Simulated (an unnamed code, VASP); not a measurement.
## GaN: VASP beside the unnamed code

Contents of INCAR:

```
SYSTEM = GaN
PREC     = Accurate       ! precision mode
ENCUT    = 600            ! plane-wave cutoff, eV
EDIFF    = 1E-6           ! SCF threshold, eV
ISMEAR   = -1             ! smearing method
SIGMA    = 0.02           ! smearing width, eV
LREAL    = .FALSE.        ! projectors in reciprocal space
LASPH    = .TRUE.         ! aspherical terms in the spheres
NELM     = 100            ! most SCF steps
ALGO     = Normal         ! electronic algorithm
ISIF     = 3              ! what is computed and relaxed
LWAVE    = .FALSE.        ! write WAVECAR
LCHARG   = .FALSE.        ! write CHGCAR
GGA      = PE             ! functional
IBRION   = 2              ! ionic algorithm
NSW      = 60             ! ionic steps
EDIFFG   = -0.005         ! ionic threshold
```

Contents of KPOINTS:

```
regular mesh
0
G
  13 13 13
  0 0 0
```

Contents of POSCAR:

```
GaN
1.0
    0.0000000000      2.1670925389      2.1670925389
    2.1670925389      0.0000000000      2.1670925389
    2.1670925389      2.1670925389      0.0000000000
Ga N
1 1
Direct
    0.0000000000      0.0000000000      0.0000000000
    0.2500000000      0.2500000000      0.2500000000
```

Input for the unnamed code:

```yaml
crystal:
  lattice:
    - [0.0, 2.1670925389, 2.1670925389]
    - [2.1670925389, 0.0, 2.1670925389]
    - [2.1670925389, 2.1670925389, 0.0]
  atoms:
    - { symbol: Ga, position: [0.0, 0.0, 0.0] }
    - { symbol: "N", position: [0.25, 0.25, 0.25] }
kpoints:
  mp_grid: { grid: [13, 13, 13] }
scf:
  occupations: { method: fermi_dirac, width: 0.02 }
hamiltonian:
  xc: pbe
  pseudopotentials: { kind: paw }
output:
  forces: true
  stress: true
  write_density: true
  write_potential: true
  elf: true
  volumetric_format: npy
relax:
  f_tol: 0.005
  max_steps: 40
  cell: {}
```

Alike in both runs: task relaxation of cell and atoms; functional PBE; k mesh 13 × 13 × 13; occupations fermi-dirac, width 0.02 eV; no spin polarisation.

|  | VASP | unnamed code |
| --- | --- | --- |
| version | VASP 6.6.1 | unnamed code |
| potentials or method | VASP PAW PBE potentials, release 64 (Ga_d, N) | PAW with the unnamed code's default frozen-core files, scalar-relativistic |
| plane-wave cutoff (eV) | 600 | 420 |
| valence electrons in the cell | 18 | 18 |

The unnamed code gave:

- gap on the k mesh at the Fermi level, each at its own relaxed structure (eV): 1.54
- relaxed volume (Å³/atom): 11.76
- relaxed length of the cell vector where the two differ most in proportion (Å): 3.216

Problem. Estimate VASP's values.

Solution. gap on the k mesh at the Fermi level, each at its own relaxed structure (eV): 1.54; relaxed volume (Å³/atom): 11.77; relaxed length of the cell vector where the two differ most in proportion (Å): 3.217.

Noted on VASP's run: the volume moved by over 15 %.

Time and hardware:

|  | VASP | unnamed code |
| --- | --- | --- |
| wall time | not given | 41 s |
| run on | 1 core | 1 thread |
| processor | Intel Xeon 8259CL | Intel Xeon Platinum 8259CL (Skylake/Cascade Lake) |
| launch command | `mpirun -np 1 vasp_std > vasp.out` | `dft run input.yaml --threads 1 --pin off --max-ram 3584MiB --backend cpu --events-out ev --progress --plain --runs-dir out` |

Each run was timed once on a host shared with other jobs, which can slow it. The unnamed code's time covers its whole relaxation, of 9 steps. The unnamed code was a development build. These times show the scale of the cost.
